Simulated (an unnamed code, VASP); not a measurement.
Nb3Sn in VASP and in the unnamed code

POSCAR

```
Nb3Sn
1.0
    0.0000000000      3.3420939955      3.3420939955
    3.3420939955      0.0000000000      3.3420939955
    3.3420939955      3.3420939955      0.0000000000
Nb Sn
3 1
Direct
    0.5000000000      0.5000000000      0.5000000000
    0.2500000000      0.2500000000      0.2500000000
    0.7500000000      0.7500000000      0.7500000000
    0.0000000000      0.0000000000      0.0000000000
```

File INCAR.step1:

```
PREC     = Accurate       # precision mode
ENCUT    = 600            # plane-wave cutoff, eV
ISMEAR   = 0              # smearing method
SIGMA    = 0.1            # smearing width, eV
LREAL    = F              # projectors in reciprocal space
LASPH    = T              # aspherical terms in the spheres
NELM     = 80             # most SCF steps
GGA      = PE             # functional
ALGO     = Normal         # electronic algorithm
EDIFF    = 1E-4           # SCF threshold, eV
LWAVE    = T              # write WAVECAR
LCHARG   = F              # write CHGCAR
```

File INCAR.step2:

```
PREC     = Accurate       # precision mode
ENCUT    = 600            # plane-wave cutoff, eV
EDIFF    = 1E-6           # SCF threshold, eV
ISMEAR   = 0              # smearing method
SIGMA    = 0.1            # smearing width, eV
LREAL    = F              # projectors in reciprocal space
LASPH    = T              # aspherical terms in the spheres
NELM     = 80             # most SCF steps
ALGO     = Normal         # electronic algorithm
ISIF     = 3              # what is computed and relaxed
LWAVE    = F              # write WAVECAR
LCHARG   = F              # write CHGCAR
METAGGA  = R2SCAN         # meta-GGA
LMIXTAU  = T            
IBRION   = 2              # ionic algorithm
NSW      = 100            # ionic steps
EDIFFG   = -0.01          # ionic threshold
ISTART   = 1
```

Contents of KPOINTS:

```
Automatic mesh
0
Gamma
  12 12 12
```

Input for the unnamed code:

```yaml
crystal:
  lattice:
    - [0.0, 3.3420939955, 3.3420939955]
    - [3.3420939955, 0.0, 3.3420939955]
    - [3.3420939955, 3.3420939955, 0.0]
  atoms:
    - { symbol: Nb, position: [0.5, 0.5, 0.5] }
    - { symbol: Nb, position: [0.25, 0.25, 0.25] }
    - { symbol: Nb, position: [0.75, 0.75, 0.75] }
    - { symbol: Sn, position: [0.0, 0.0, 0.0] }
basis:
  ecutwfc: 500
kpoints:
  mp_grid: { grid: [12, 12, 12] }
hamiltonian:
  xc: r2scan
scf:
  occupations: { method: gaussian, width: 0.1 }
output:
  forces: true
  stress: true
  eigenvalues: true
relax:
  adjacent_minimum: "off"
  f_tol: 0.01
  max_steps: 80
  cell: { stress_tol: 0.05 }
```

Alike in both runs: task relaxation of cell and atoms; functional r2SCAN; k mesh 12 × 12 × 12; occupations gaussian, width 0.1 eV; no spin polarisation.

|  | VASP | unnamed code |
| --- | --- | --- |
| version | VASP 6.6.1 | unnamed code |
| potentials or method | VASP PAW PBE potentials, release 64 (Nb_sv, Sn_d) | scalar-relativistic, plane waves, PAW |
| plane-wave cutoff (eV) | 600 | 500 |
| valence electrons in the cell | 53 | 53 |

|  | VASP | unnamed code | unnamed code less VASP |
| --- | --- | --- | --- |
| gap on the k mesh at the Fermi level, each at its own relaxed structure (eV) | none | none | - |
| relaxed volume (Å³/atom) | 18.69 | 18.69 | +0.004 |
| relaxed length of the cell vector where the two differ most in proportion (Å) | 4.728 | 4.729 | +0.0003 |

VASP's potentials were made for PBE, not for r2SCAN. A gap of «none» marks a metal or a gap that the smearing closes.

Cost of the runs:

|  | VASP | unnamed code |
| --- | --- | --- |
| wall time | not given | 92 s |
| run on | 1 core | 1 thread |
| processor | virtual AMD Turin | Arm Neoverse V2 |
| launch command | `mpirun -np 1 vasp_std > vasp.out` | `dft run input.yaml --threads 1 --pin off --max-ram 3072MiB --backend cpu --events-out ev --progress --plain --runs-dir out` |

Each run was timed once on a host shared with other jobs, which can slow it. The unnamed code's time covers its whole relaxation, of 4 steps. The unnamed code was a development build.
